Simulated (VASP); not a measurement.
# Hf16Si16HO64 (a cell with a defect) in VASP: single point with PBE

Aim: the single point of Hf16Si16HO64 (a cell with a defect) with PBE.

Program: VASP 6.6.1. These are calculated values, not measurements. Logs are shortened: lines on timing, memory, paths and dates and some standing lists are left out, and cuts for length are marked.

## 1. The cell of the first run

The cell holds a defect, 97 atoms: a = 11.159 Å, b = 11.159 Å, c = 11.159 Å, α = 106.89°, β = 106.89°, γ = 114.77°.

## 2. Single point, PBE

INCAR reads:

```
  PREC = Accurate
  ENCUT = 520
  EDIFF = 1E-6
  ISMEAR = -1
  SIGMA = 0.01
  LREAL = Auto
  LASPH = True
  NELM = 120
  ALGO = Normal
  ISIF = 2
  LWAVE = False
  LCHARG = False
  GGA = PE
  NBANDS = 358
  NELECT = 610.0
  GGA_COMPAT = False
```

KPOINTS reads:

```
Automatic mesh
0
Gamma
  1 1 1
```

POSCAR reads:

```
Hf16Si16HO64
1.0
   -6.6465279200      6.6465279200      6.0147349600
    6.6465279200     -6.6465279200      6.0147349600
    6.6465279200      6.6465279200     -6.0147349600
Hf Si O H
16 16 64 1
Direct
    0.0000322128     -0.0011106395     -0.0003728262
    0.3756590190      0.1294424199      0.2524612129
   -0.0020919216     -0.0011962660      0.4990172373
    0.3735624744      0.1231770070      0.7483095023
   -0.0025510472      0.5006000025     -0.0025102580
    0.3709754071      0.6200892331      0.2459062867
   -0.0002351697      0.4999280794      0.4993638844
    0.3776014092      0.6258104019      0.7487926117
    0.4972606580     -0.0002806959     -0.0001064466
    0.8734568081      0.1239327619      0.2484177483
    0.4983163500     -0.0028532140      0.4990955488
    0.8747793759      0.1253811849      0.7503443994
    0.4986452072      0.4990339064     -0.0015035670
    0.8732332604      0.6238231142      0.2493762939
    0.4880471437      0.5100019150      0.5011031384
    0.8680369270      0.6223297669      0.7455335417
    0.1210878187      0.3687174111      0.2407297493
    0.2496715699      0.2491568651     -0.0021111775
    0.1239320520      0.3750771641      0.7485028364
    0.2483254550      0.2478160161      0.4999067242
    0.1248440896      0.8753146451      0.2503712495
    0.2478107029      0.7496564094     -0.0018484087
    0.1219036758      0.8726288755      0.7478372257
    0.2485007536      0.7484488528      0.4990089623
    0.6225828033      0.3751333801      0.2505569103
    0.7478337697      0.2500653048     -0.0009662188
    0.6224046034      0.3743824752      0.7472494000
    0.7488611272      0.2485991047      0.4989032680
    0.6227647977      0.8741720768      0.2492983585
    0.7485406461      0.7485560677     -0.0000671779
    0.6316775572      0.8778970901      0.7588080665
    0.7475631128      0.7496954291      0.4988140485
    0.0655096814      0.1579696857      0.4071220391
    0.0412735867      0.3783738031      0.3433105266
    0.0221190966      0.1855034250      0.1500065165
    0.2492161728      0.1568063451      0.0884904881
    0.3373864656      0.2470941345      0.4076724769
    0.2977964729      0.4318166728      0.2999009444
    0.1168909803      0.4645758961      0.1542156314
    0.3385879820      0.4322855497      0.0824328893
    0.0680238132      0.1607268767      0.9063534484
    0.0325892286      0.3760872215      0.8401208973
    0.0338627355      0.1922695778      0.6569930274
    0.2486215683      0.1556316633      0.5903452219
    0.3397247206      0.2451858866      0.9057678043
    0.3062412497      0.4656016726      0.8402830120
    0.1213018536      0.4644983356      0.6558669508
    0.3385478247      0.4291205278      0.5972847850
    0.0656230479      0.6578108108      0.4062732501
    0.0334244805      0.8756179636      0.3418891077
    0.0339501745      0.6928463008      0.1571833463
    0.2494799227      0.6584031278      0.0897075145
    0.3340024254      0.7456900062      0.4020323140
    0.3072938875      0.9661500682      0.3427643767
    0.1228747494      0.9668232843      0.1594076656
    0.3383038433      0.9323898153      0.0911682020
    0.0650494716      0.6592981601      0.9058133167
    0.0314197126      0.8757762800      0.8396026568
    0.0296717038      0.6901166840      0.6552979319
    0.2480070348      0.6662560865      0.5990675204
    0.3394229957      0.7477609329      0.9070476454
    0.3045571477      0.9632478284      0.8402390041
    0.1209700296      0.9627439705      0.6553832396
    0.3398974687      0.9315077873      0.5903466512
    0.5665663263      0.1581576004      0.4067561338
    0.5301406895      0.3751984381      0.3394752910
    0.5335838582      0.1922934089      0.1573539617
    0.7501581714      0.1610816570      0.0926481476
    0.8399380848      0.2479224418      0.4067547045
    0.8059154346      0.4647758912      0.3414804733
    0.6222223069      0.4650798089      0.1573790124
    0.8378806492      0.4324762738      0.0907200733
    0.5652740850      0.1591876994      0.9072131454
    0.5319881131      0.3745440291      0.8398952908
    0.5334286743      0.1911937470      0.6565983101
    0.7497059765      0.1571685574      0.5906911920
    0.8365600017      0.2485116933      0.9050778952
    0.8051925957      0.4643438808      0.8406853273
    0.6223317107      0.4664832719      0.6579504446
    0.8394463526      0.4308454210      0.5914360922
    0.5652604391      0.6634882669      0.4080422188
    0.5319086418      0.8763391516      0.3406175416
    0.5333717338      0.6916801036      0.1589300478
    0.7518802084      0.6577132979      0.0914898737
    0.8371025065      0.7479364025      0.4055206015
    0.8054663637      0.9649244315      0.3416468760
    0.6217752961      0.9647507605      0.1570439502
    0.8377831750      0.9304748039      0.0922017492
    0.5653536966      0.6596833236      0.9154715926
    0.5327503177      0.8799809361      0.8422125157
    0.5749262821      0.7031305882      0.7027178034
    0.7504618613      0.6595608665      0.5896741949
    0.8418851495      0.7492032248      0.9103110786
    0.8146534224      0.9797277309      0.8513389349
    0.6208437469      0.9566839069      0.6553116232
    0.8403752081      0.9328177596      0.5922925545
    0.3855846391      0.6001413997      0.5067651171
```

Potentials or basis: VASP PAW PBE potentials, release 64 (Hf_pv, Si, O, H).

The run is started by

```bash
cat potpaw_PBE.64/Hf_pv/POTCAR potpaw_PBE.64/Si/POTCAR potpaw_PBE.64/O/POTCAR potpaw_PBE.64/H/POTCAR > POTCAR
mpirun -np 1 vasp_gam > vasp.out
```

OUTCAR:

```text
PREC = Accurate
   ENCUT = 520
   EDIFF = 1E-6
   ISMEAR = -1
   LREAL = Auto
   LASPH = True
   NELM = 120
   ISIF = 2
   GGA = PE
   NELECT = 610.0

 ion  position               nearest neighbor table
   1  0.000  0.999  1.000-  94 2.12  35 2.12  58 2.13  55 2.13  36 2.26  93 2.26  88 2.31  41 2.31
                            18 3.02  30 3.02   2 3.64  10 3.65  16 3.65  12 3.66
   2  0.376  0.129  0.252-  37 2.12  65 2.14  36 2.15  56 2.18  66 2.23  67 2.28  55 2.29  54 2.29
                            25 2.97  21 3.02   1 3.64   9 3.66  11 3.67  15 3.74
   3  0.998  0.999  0.499-  63 2.14  50 2.14  86 2.14  43 2.14  44 2.27  96 2.27  85 2.27  33 2.27
                            20 3.00  32 3.00  14 3.65  12 3.65  10 3.65   4 3.65
   4  0.374  0.123  0.748-  45 2.12  73 2.13  44 2.13  64 2.14  74 2.27  75 2.28  62 2.28  63 2.28
                            27 3.01  23 3.02  11 3.64   9 3.64   3 3.65  13 3.66
   5  0.997  0.501  0.997-  39 2.12  78 2.12  51 2.14  42 2.15  57 2.27  52 2.28  77 2.28  72 2.29
                            22 3.00  26 3.02  12 3.65   6 3.65  14 3.65  16 3.65
   6  0.371  0.620  0.246-  81 2.13  52 2.15  40 2.15  53 2.16  38 2.24  83 2.26  39 2.29  82 2.31
                            17 2.98  29 3.02  15 3.54  13 3.63   5 3.65  11 3.67
   7  1.000  0.500  0.499-  47 2.13  59 2.14  70 2.15  34 2.17  60 2.25  49 2.27  69 2.28  80 2.29
                            24 2.99  28 3.02  14 3.64  10 3.65  16 3.66   8 3.67
   8  0.378  0.626  0.749-  48 2.12  89 2.16  60 2.16  61 2.16  91 2.28  46 2.28  90 2.29  47 2.32
                            31 2.99  19 3.03  15 3.47  13 3.65   9 3.66   7 3.67
   9  0.497  1.000  1.000-  90 2.13  67 2.13  62 2.14  87 2.14  56 2.26  61 2.28  73 2.28  68 2.29
                            22 2.99  26 3.02   4 3.64  10 3.66   2 3.66   8 3.66
  10  0.873  0.124  0.248-  88 2.13  69 2.14  68 2.14  33 2.14  35 2.23  87 2.28  86 2.28  34 2.31
                            17 3.01  29 3.02   1 3.65   3 3.65   7 3.65   9 3.66
  11  0.498  0.997  0.499-  82 2.12  54 2.14  75 2.15  95 2.17  64 2.26  53 2.28  76 2.28  65 2.29
                            24 3.00  28 3.02   4 3.64  12 3.65   6 3.67   2 3.67
  12  0.875  0.125  0.750-  41 2.13  76 2.14  96 2.14  77 2.14  94 2.23  42 2.27  43 2.28  95 2.31
                            31 3.00  19 3.01   5 3.65   3 3.65  11 3.65   1 3.66
  13  0.499  0.499  0.998-  74 2.14  71 2.14  46 2.15  83 2.15  89 2.21  40 2.21  84 2.29  45 2.29
                            30 3.00  18 3.00   6 3.63   8 3.65  14 3.65   4 3.66
  14  0.873  0.624  0.249-  84 2.12  72 2.13  49 2.14  85 2.14  71 2.27  70 2.27  50 2.28  51 2.29
                            25 3.01  21 3.02   7 3.64   3 3.65  13 3.65   5 3.65
  15  0.488  0.510  0.501-  97 1.81  91 2.19  38 2.20  81 2.25  48 2.26  79 2.26  66 2.29  37 2.36
                            92 2.37  20 3.02  32 3.02   8 3.47   6 3.54  16 3.72   2 3.74
  16  0.868  0.622  0.746-  92 2.11  80 2.14  93 2.15  57 2.17  79 2.23  59 2.28  78 2.28  58 2.30
                            27 2.98  23 3.02   1 3.65   5 3.65   7 3.66  15 3.72
  17  0.121  0.369  0.241-  38 1.62  35 1.64  39 1.64  34 1.65   6 2.98  10 3.01
  18  0.250  0.249  0.998-  41 1.63  45 1.64  40 1.64  36 1.64  13 3.00   1 3.02
  19  0.124  0.375  0.749-  47 1.63  46 1.64  43 1.64  42 1.64  12 3.01   8 3.03
  20  0.248  0.248  0.500-  37 1.63  48 1.63  44 1.64  33 1.64   3 3.00  15 3.02
  21  0.125  0.875  0.250-  54 1.64  55 1.64  51 1.64  50 1.64  14 3.02   2 3.02
  22  0.248  0.750  0.998-  61 1.64  57 1.64  52 1.64  56 1.64   9 2.99   5 3.00
[... 8 lines left out ...]
  31  0.632  0.878  0.759-  91 1.62  94 1.64  90 1.64  95 1.65   8 2.99  12 3.00
[... 63 lines left out ...]
  95  0.621  0.957  0.655-  31 1.65  11 2.17  12 2.31
  96  0.840  0.933  0.592-  32 1.64  12 2.14   3 2.27
  97  0.386  0.600  0.507-  15 1.81

  LATTYP: Found a body centered tetragonal cell.
 ALAT       =    13.2930558400
 C/A-ratio  =     0.9049439094

  Lattice vectors:

 A1 = (  -6.6465279200,   6.6465279200,   6.0147349600)
 A2 = (   6.6465279200,  -6.6465279200,   6.0147349600)
 A3 = (   6.6465279200,   6.6465279200,  -6.0147349600)

Analysis of symmetry for initial positions (statically):
[... 280 lines left out ...]
   NGXF,Y,Z  is equivalent  to a cutoff of  25.03, 25.03, 25.03 a.u.
 SYSTEM =  unknown system
   PREC   = accura    normal or accurate (medium, high low for compatibility)
   ISTART =      0    job   : 0-new  1-cont  2-samecut
   ICHARG =      2    charge: 1-file 2-atom 10-const
   ISPIN  =      1    spin polarized calculation?
   LNONCOLLINEAR =      F non collinear calculations
   LSORBIT =      F    spin-orbit coupling
   LASPH  =      T    aspherical Exc in radial PAW
   ENCUT  =  520.0 eV  38.22 Ry    6.18 a.u.  20.75 20.75 20.75*2*pi/ulx,y,z
   NELM   =    120;   NELMIN=  2; NELMDL= -5     # of ELM steps
   EDIFF  = 0.1E-05   stopping-criterion for ELM
   LREAL  =      T    real-space projection
   EDIFFG = 0.1E-04   stopping-criterion for IOM
   NSW    =      0    number of steps for IOM
[... 5 lines left out ...]
   TEBEG  =    0.0;   TEEND  =   0.0 temperature during run
   PSTRESS=    0.0 pullay stress
   NELECT =     610.0000    total number of electrons
   NUPDOWN=      -1.0000    fix difference up-down
   EMIN   =  10.00;   EMAX   =-10.00  energy-range for DOS
   EFERMI =   0.00;   METHOD = LEGACY
   ISMEAR =    -1;   SIGMA  =   0.01  broadening in eV -4-tet -1-fermi 0-gaus
   EFERMI_NEDOS =   21; number of points for ismear=-14 and -15
   IALGO  =     38    algorithm
   IMIX   =      4    mixing-type and parameters
     AMIX     =   0.40;   BMIX     =  1.00
     AMIX_MAG =   1.60;   BMIX_MAG =  1.00
  volume/ion in A,a.u.               =      10.96        73.94
  Fermi-wavevector in a.u.,A,eV,Ry     =   1.360492  2.570957 25.183555  1.850939
  Thomas-Fermi vector in A             =   2.487150
   LORBIT       =      0    0 simple, 1 ext, 2 COOP (PROOUT), +10 PAW based schemes
   GGA     = PE    functional components
   LHFCALC =     F    Hartree Fock is set to
   AEXX    =    0.0000 exact exchange contribution
   IVDW    =     0    specifies the selected vdW correction
   LEPSILON=     F    determine dielectric tensor
   LRPA    =     F    only Hartree local field effects (RPA)
 non-spin polarized calculation
  energy-cutoff  :      520.00
  volume of cell :     1062.84
 maximum number of plane-waves:     14334
 NGX is ok and might be reduce to    84
   NGX = 41   NGY = 41   NGZ = 41

 number of electron     610.0000021 magnetization

 Free energy of the ion-electron system (eV)
  ---------------------------------------------------
  ext. energy  EPLUGINS =         0.00000000
  ---------------------------------------------------
  free energy    TOTEN  =      -863.21217291 eV

  energy without entropy =     -863.21217291  energy(sigma->0) =     -863.21217291

 E-fermi :   5.6578     XC(G=0): -10.9707

 val. band max:        5.3883532078   @ k =   0.0000   0.0000   0.0000
 cond. band min:       8.2750434781   @ k =   0.0000   0.0000   0.0000
 fundamental gap:      2.8866902703
 Fermi energy:         5.6577908878

 k-point     1 :       0.0000    0.0000    0.0000
  band No.  band energies     occupation
      1     -26.4715      2.00000
      2     -26.4659      2.00000
      3     -26.4623      2.00000
      4     -26.4580      2.00000
      5     -26.4579      2.00000
      6     -26.4565      2.00000
[... 309 lines left out ...]
    316       8.6998      0.00000
    317       8.7212      0.00000
 [bands above 317 left out]

------------------------ aborting loop because EDIFF is reached ----------------------------------------

  FORCE on cell =-STRESS in cart. coord.  units (eV):
  Direction    XX          YY          ZZ          XY          YZ          ZX
  --------------------------------------------------------------------------------------
  -------------------------------------------------------------------------------------
  Total        0.8597499      2.3092499      2.7543445      3.2528507      0.5980850      1.1017182
  in kB        1.2960345      3.4810909      4.1520512      4.9035269      0.9015863      1.6607909
  external PRESSURE =       2.9763922 kB  Pullay stress =       0.0000000 kB

 VOLUME and BASIS-vectors are now :
 -----------------------------------------------------------------------------
  energy-cutoff  :      520.00
  volume of cell :     1062.84
      direct lattice vectors                 reciprocal lattice vectors
    -6.646527920  6.646527920  6.014734960     0.000000000  0.075227247  0.083129182
     6.646527920 -6.646527920  6.014734960     0.075227247  0.000000000  0.083129182
     6.646527920  6.646527920 -6.014734960     0.075227247  0.075227247  0.000000000

 POSITION                                       TOTAL-FORCE (eV/Angst)
 -----------------------------------------------------------------------------------
     13.28298      0.00512     -0.00424         0.006321     -0.007765     -0.002731
      0.04150      3.31448      1.51956         0.014468      0.002508      0.009160
      3.32269      3.31078      9.00824        -0.002227      0.003014      0.001730
      3.30947      6.63785     -1.51313         0.011126     -0.000556      0.007069
      3.32752      9.93216      3.01073        -0.000102      0.002733     -0.000191
      3.29017     -0.02132      4.48193        -0.017828      0.002538      0.006988
[... 89 lines left out ...]
      4.55111      3.32227      7.10280         0.118282     -0.000479      0.130925
      4.79429      1.94217      2.88082        -0.009253      0.027212     -0.007580
 -----------------------------------------------------------------------------------
    total drift:                               -0.009565      0.032604      0.000837

  FREE ENERGIE OF THE ION-ELECTRON SYSTEM (eV)
  ---------------------------------------------------
  free  energy   TOTEN  =      -863.2121729108 eV

  energy  without entropy=     -863.2121729108  energy(sigma->0) =     -863.21217291
```

Run time: 16 min. Hardware: 1 thread of Intel Xeon Platinum 8488C (Sapphire Rapids), shared host; peak memory 1.3 GiB.

What came out:

* Free energy: -863.2122 eV
* Largest force: 0.191 eV/Å

Forces in eV/Å, atoms in the order of the input:
```
Hf   0.006 -0.008 -0.003
Hf   0.014  0.003  0.009
Hf  -0.002  0.003  0.002
Hf   0.011 -0.001  0.007
Hf   0.000  0.003  0.000
Hf  -0.018  0.003  0.007
Hf   0.015  0.013  0.002
Hf  -0.004  0.017 -0.009
Hf  -0.009  0.000 -0.004
Hf  -0.015  0.002 -0.004
Hf  -0.005 -0.016  0.006
Hf   0.002  0.014  0.001
Hf   0.012 -0.021  0.003
Hf  -0.001 -0.012 -0.004
Hf  -0.005  0.022  0.005
Hf  -0.001 -0.017 -0.012
Si   0.001 -0.019 -0.016
Si  -0.005 -0.004  0.003
Si   0.002  0.006  0.004
Si   0.008 -0.003  0.003
Si   0.003 -0.002 -0.004
Si  -0.006  0.002  0.003
Si   0.003  0.001  0.008
Si   0.002  0.001 -0.003
Si  -0.013  0.001  0.020
Si   0.000 -0.004  0.001
Si   0.001  0.010 -0.016
Si  -0.005  0.003 -0.004
Si  -0.001 -0.005  0.010
Si  -0.005 -0.009 -0.001
Si   0.014 -0.012  0.003
Si   0.001 -0.010  0.000
O    0.003 -0.119 -0.130
O    0.115 -0.002 -0.116
O   -0.115  0.009 -0.135
O    0.012  0.119 -0.132
O   -0.140 -0.009  0.113
O    0.056  0.105  0.137
O   -0.007 -0.125  0.124
O    0.104  0.012  0.131
O   -0.001 -0.125 -0.128
O    0.124 -0.002 -0.129
O   -0.125 -0.001 -0.127
O    0.003  0.123 -0.132
O   -0.128 -0.001  0.127
O   -0.003  0.127  0.126
O   -0.003 -0.141  0.123
O    0.132 -0.007  0.137
O    0.003 -0.119 -0.133
O    0.122 -0.004 -0.130
O   -0.131 -0.003 -0.130
O   -0.002  0.122 -0.133
O   -0.113  0.002  0.127
O   -0.001  0.128  0.121
O   -0.002 -0.131  0.127
O    0.107  0.000  0.133
O    0.001 -0.106 -0.136
O    0.130  0.002 -0.124
O   -0.123  0.001 -0.127
O   -0.003  0.110 -0.136
O   -0.112 -0.002  0.134
O    0.003  0.126  0.132
O    0.002 -0.126  0.131
O    0.121 -0.001  0.136
O    0.004 -0.125 -0.129
O    0.081 -0.006 -0.135
O   -0.128 -0.001 -0.123
O   -0.003  0.124 -0.129
O   -0.125  0.001  0.127
O   -0.004  0.120  0.133
O   -0.003 -0.121  0.131
O    0.131 -0.003  0.131
O    0.000 -0.126 -0.132
O    0.119  0.005 -0.133
O   -0.123  0.003 -0.130
O    0.000  0.124 -0.130
O   -0.120  0.002  0.127
O    0.000  0.137  0.127
O    0.002 -0.084  0.140
O    0.124 -0.003  0.127
O    0.000 -0.122 -0.137
O    0.136  0.000 -0.121
O   -0.118 -0.002 -0.130
O    0.000  0.132 -0.129
O   -0.122  0.004  0.131
O   -0.001  0.129  0.134
O    0.004 -0.127  0.130
O    0.135 -0.002  0.133
O   -0.012 -0.108 -0.140
O    0.129 -0.006 -0.126
O   -0.116 -0.042 -0.144
O    0.002  0.150 -0.114
O   -0.123 -0.002  0.134
O   -0.016  0.121  0.136
O    0.006 -0.119  0.117
O    0.118  0.000  0.131
H   -0.009  0.027 -0.008
```

Caveat: the k points lie up to 0.70 Å⁻¹ apart; the cell carries a net charge on a neutralising background, which shifts energy and pressure; the cell is charged against a uniform background, so pressure and absolute levels hang on convention; spin-orbit coupling is left out, which moves the levels of the heavy elements.
